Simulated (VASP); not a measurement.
Sb, 2 atoms in the cell. It takes space group P6_3/mmc (No. 194, hexagonal). The conventional cell has a = 3.352 Å, b = 3.352 Å, c = 5.265 Å, α = 90.00°, β = 90.00°, γ = 120.00°. Within 4.3 Å of Sb (site symmetry -6m2) lie 12 Sb at 3.27 to 3.35 Å. This isn't the form of Sb at room conditions, which is rhombohedral.

```yaml
Program: VASP 6.6.1
Task: single point
Functional: PBE
Potentials_or_basis: VASP PAW PBE potentials, release 64 (Sb)
Cutoff: 500 eV
k_mesh: 10 × 10 × 6
Occupations: gaussian, width 0.15 eV
Spin: no spin polarisation
Dipole_correction: no
Further_INCAR_settings: ALGO = Normal; EDIFF = 1e-06; NBANDS = 12
```

Potentials or basis: VASP PAW PBE potentials, release 64 (Sb).

Command:

```bash
$ cat potpaw_PBE.64/Sb/POTCAR > POTCAR
$ mpirun -np 1 vasp_std > vasp.out
```

Hardware: 1 thread of AMD EPYC 7R13 Processor (Zen 3), with other jobs on the host.

Problem. Estimate the wall time of this run.

Solution. Wall time 15 s on 1 thread of AMD EPYC 7R13 Processor (Zen 3), with other jobs on the host, peak memory 0.14 GiB. Counts: scf iterations 10, k points 56.
